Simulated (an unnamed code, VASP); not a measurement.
## One calculation of LiMo2, two programs

```xyz
3
Lattice="1.5383 0.8881 6.4992 -1.5383 0.8881 6.4992 0.0000 -1.7762 6.4992" Properties=species:S:1:pos:R:3 pbc="T T T"
Li    0.0000    0.0000    0.0000
Mo    0.0000    0.0000   15.4029
Mo    0.0000    0.0000    4.0948
```

Alike in both runs: functional PBE; k mesh 18 × 18 × 18; occupations gaussian, width 0.1 eV; no spin polarisation.

The unnamed code relaxed the structure, and its values are those at the end. VASP's run is a single point on that final structure, the one shown.

|  | VASP | unnamed code |
| --- | --- | --- |
| version | VASP 6.6.1 | unnamed code |
| potentials or method | VASP PAW PBE potentials, release 64 (Li_sv, Mo_sv) | scalar-relativistic, plane waves, PAW |
| plane-wave cutoff (eV) | 520 | 420 |
| valence electrons in the cell | 31 | 31 |

The unnamed code gave:

| Quantity | Value |
| --- | --- |
| gap on the k mesh at the Fermi level (eV) | none |
| rms of the force components (eV/Å) | 0.001 |

Question: What did VASP give for the same quantities?

Answer: gap on the k mesh at the Fermi level (eV): none; rms of the force components (eV/Å): 0.046.

A gap of «none» marks a metal or a gap that the smearing closes. The functional is the same, so the differences come from potentials, cutoffs and numerics.

Noted on VASP's run: the cutoff is under 1.25 times that of the potentials, so the pressure is a little rough.

How long it took:

- unnamed code: 210 s of wall time on 1 thread of an Arm Neoverse V1, started by `dft run input.yaml --threads 1 --pin off --max-ram 2560MiB --backend cpu --events-out ev --progress --plain --runs-dir out`.

Each time is that of a single run on a host shared with other jobs, which can slow it. The unnamed code's time covers its whole relaxation, of 6 steps. The unnamed code was a development build. These times show the scale of the cost.
